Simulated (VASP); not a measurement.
Wanted: the native input for a VASP 6.6.1 run.

```
Task                   : single point
Functional             : PBE
Potentials or basis    : VASP PAW PBE potentials, release 64 (O, Ba_sv, Se)
Cutoff                 : 600 eV
k mesh                 : 6 × 6 × 4
Occupations            : gaussian, width 0.01 eV
Spin                   : no spin polarisation
Dipole correction      : no
Further INCAR settings : ALGO = Normal; EDIFF = 1e-06; NBANDS = 24
```

The structure of Ba2SeO lies in POSCAR:

```
Ba2SeO
1.0
    4.4010517885      0.0000000000      0.0000000000
    0.0000000000      4.4010517885      0.0000000000
    0.0000000000      0.0000000000      6.2351468621
O Ba Se
1 2 1
Direct
    0.0000000000      0.0000000000      0.0000000000
    0.0000000000      0.0000000000      0.5000000000
    0.5000000000      0.5000000000      0.0000000000
    0.5000000000      0.5000000000      0.5000000000
```

These files were run (other wordings do the same):

INCAR

```
SYSTEM = Ba2SeO
PREC = Accurate
ENCUT = 600
EDIFF = 1E-6
ISMEAR = 0
SIGMA = 0.01
LREAL = .False.
LASPH = .True.
NELM = 120
ALGO = Normal
ISIF = 2
LWAVE = .False.
LCHARG = .True.
GGA = PE
LELF = .True.
LVHAR = .True.
NBANDS = 24
GGA_COMPAT = .False.
```

KPOINTS

```
regular mesh
0
Gamma
  6 6 4
  0 0 0
```

Potentials or basis: VASP PAW PBE potentials, release 64 (O, Ba_sv, Se).

The run is started by

```bash
$ cat potpaw_PBE.64/O/POTCAR potpaw_PBE.64/Ba_sv/POTCAR potpaw_PBE.64/Se/POTCAR > POTCAR
$ mpirun -np 1 vasp_std > vasp.out
```

Results of the run:

The pressure is 1.1 GPa. The band gap on the k mesh is 1.41 eV.

Caveat: spin-orbit coupling is left out, which moves the levels of the heavy elements.

Run time: 2.1 min on 1 thread of Intel Xeon 8481C (shared host), peak memory 0.31 GiB.
